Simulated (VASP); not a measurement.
Here is a VASP 6.6.1 calculation.

Contents of INCAR:

```
SYSTEM = BAs
PREC = Accurate
ENCUT = 500
EDIFF = 1E-6
ISMEAR = 0
SIGMA = 0.02
LREAL = .FALSE.
LASPH = .TRUE.
NELM = 120
ALGO = Normal
ISIF = 2
LWAVE = .FALSE.
LCHARG = .TRUE.
GGA = PE
LELF = .TRUE.
LVHAR = .TRUE.
NBANDS = 11
GGA_COMPAT = .FALSE.
```

KPOINTS

```
Automatic mesh
0
G
  14 14 14
  0 0 0
```

The input POSCAR:

```
BAs
1.0
    0.0000000000      2.4517227397      2.4517227397
    2.4517227397      0.0000000000      2.4517227397
    2.4517227397      2.4517227397      0.0000000000
B As
1 1
Direct
    0.0000000000      0.0000000000      0.0000000000
    0.2500000000      0.2500000000      0.2500000000
```

Potentials or basis: VASP PAW PBE potentials, release 64 (B, As).

Command:

```bash
$ cat potpaw_PBE.64/B/POTCAR potpaw_PBE.64/As/POTCAR > POTCAR
$ mpirun -np 1 vasp_std > vasp.out
```

Q: What does it give for the band gap on the k mesh?

A: 1.28 eV (least direct gap 3.18 eV).

Q: Estimate the pressure.

A: -6.3 GPa.

Caveat: the cell stands under tension. A k mesh can miss the band edges.

Cost: the PBE single point behind this (2 atoms in its input) took 38 s of wall time on one MPI rank of Intel Xeon 8481C. The host was shared with other jobs.
